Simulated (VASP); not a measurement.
## HgTe: single point with PBEsol

HgTe:

```xyz
2
Lattice="-3.0456 3.0456 1.5594 3.0456 -3.0456 1.5594 3.0456 3.0456 -1.5594" Properties=species:S:1:pos:R:3 pbc="T T T"
Hg    3.0456    0.0000    0.7797
Te    0.0000    0.0000    0.0000
```

```
Program                : VASP 6.6.1
Task                   : single point
Functional             : PBEsol
Potentials or basis    : VASP PAW PBE potentials, release 64 (Hg, Te)
Cutoff                 : 500 eV
k mesh                 : 8 × 8 × 8
Occupations            : fermi-dirac, width 0.05 eV
Spin                   : no spin polarisation
Dipole correction      : no
Further INCAR settings : ALGO = Normal; EDIFF = 1e-06; NBANDS = 16
```

```
Pressure               : -3.6 GPa
Band gap on the k mesh : zero (bands 9 and 10 overlap by 2.97 eV)
```

Stress tensor (GPa, compression positive):
```
-3.93  0.00  0.00
 0.00 -3.93  0.00
 0.00  0.00 -2.94
```

Levels at points of the mesh, in eV from the Fermi level:
| k point | band 7 | band 8 | band 9 | band 10 | band 11 | band 12 |
| --- | --- | --- | --- | --- | --- | --- |
| (0.00, 0.00, 0.00) | -3.51 | -2.48 | -2.48 | 3.40 | 4.53 | 6.85 |
| (0.50, 0.00, 0.00) | -4.58 | -1.97 | -1.13 | -0.19 | 3.16 | 3.72 |
| (0.50, 0.50, 0.00) | -6.08 | -0.93 | 1.44 | 1.88 | 2.81 | 3.37 |
| (0.50, 0.50, 0.50) | -4.42 | -4.37 | -4.37 | 3.07 | 7.25 | 7.95 |

Wall time 53 s on 1 thread of Intel Xeon 8481C (shared host), peak memory 0.23 GiB.

Caveat: the cell stands under tension; the PAW data sets were made with another functional, which shifts forces and pressure a little; spin-orbit coupling is left out, which moves the levels of the heavy elements.
